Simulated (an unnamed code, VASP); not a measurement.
## MgO: VASP beside the unnamed code

Contents of POSCAR:

```
MgO
1.0
    0.0000000000      2.1159000000      2.1159000000
    2.1159000000      0.0000000000      2.1159000000
    2.1159000000      2.1159000000      0.0000000000
Mg O
1 1
Direct
    0.0000000000      0.0000000000      0.0000000000
    0.5000000000      0.5000000000      0.5000000000
```

File INCAR.step1:

```
  ALGO = Normal
  EDIFF = 1E-5
  ENCUT = 920
  GGA = PE
  GGA_COMPAT = False
  ISMEAR = 0
  LASPH = True
  LCHARG = False
  LREAL = False
  LWAVE = True
  NBANDS = 15
  NELM = 120
  PREC = Accurate
  SIGMA = 0.15
```

Contents of INCAR.step2:

```
  ALGO = Normal
  EDIFF = 1E-6
  ENCUT = 920
  GGA_COMPAT = False
  ISIF = 2
  ISMEAR = 0
  ISTART = 1
  LASPH = True
  LCHARG = False
  LMIXTAU = True
  LREAL = False
  LWAVE = False
  METAGGA = R2SCAN
  NBANDS = 15
  NELM = 120
  PREC = Accurate
  SIGMA = 0.15
```

KPOINTS

```
k-points
0
Gamma
  8 8 8
```

Input for the unnamed code:

```yaml
crystal:
  lattice:
    - [0.0, 2.1159, 2.1159]
    - [2.1159, 0.0, 2.1159]
    - [2.1159, 2.1159, 0.0]
  atoms:
    - { symbol: Mg, position: [0.0, 0.0, 0.0] }
    - { symbol: O, position: [0.5, 0.5, 0.5] }
hamiltonian:
  xc: r2scan
  pseudopotentials: { kind: paw }
basis:
  ecutwfc: 500
kpoints:
  mp_grid: { grid: [8, 8, 8] }
scf:
  occupations: { method: gaussian, width: 0.15 }
  lower_state_search: "off"
  max_iter: 60
output:
  forces: true
  stress: true
```

Alike in both runs: task single point; functional r2SCAN; k mesh 8 × 8 × 8; occupations gaussian, width 0.15 eV; no spin polarisation.

|  | VASP | unnamed code |
| --- | --- | --- |
| version | VASP 6.6.1 | unnamed code |
| potentials or method | VASP PAW PBE potentials, release 64 (Mg_sv, O) | PAW, plane waves, scalar-relativistic |
| plane-wave cutoff (eV) | 920 | 500 |
| valence electrons in the cell | 16 | 16 |

|  | VASP | unnamed code | unnamed code less VASP |
| --- | --- | --- | --- |
| pressure (GPa) | -2.6 | -3.1 | -0.50 |

VASP's potentials were made for PBE, not for r2SCAN. With one functional, cell and mesh, what is left measures potentials, basis and numerics.

Cost of the runs:

|  | VASP | unnamed code |
| --- | --- | --- |
| wall time | not given | 1.9 s |
| run on | 1 core | 2 threads |
| processor | Intel Xeon Platinum 8488C (Sapphire Rapids) | Intel Xeon at 2.5 GHz (Skylake/Cascade Lake) |
| launch command | `mpirun -np 1 vasp_std > vasp.out` | `dft run input.yaml --threads 2 --pin off --max-ram 5120MiB --backend cpu --events-out ev --progress --plain --runs-dir out` |

Each time is that of a single run on a host shared with other jobs, which can slow it. A run may also have computed things that aren't shown. The unnamed code was a development build.
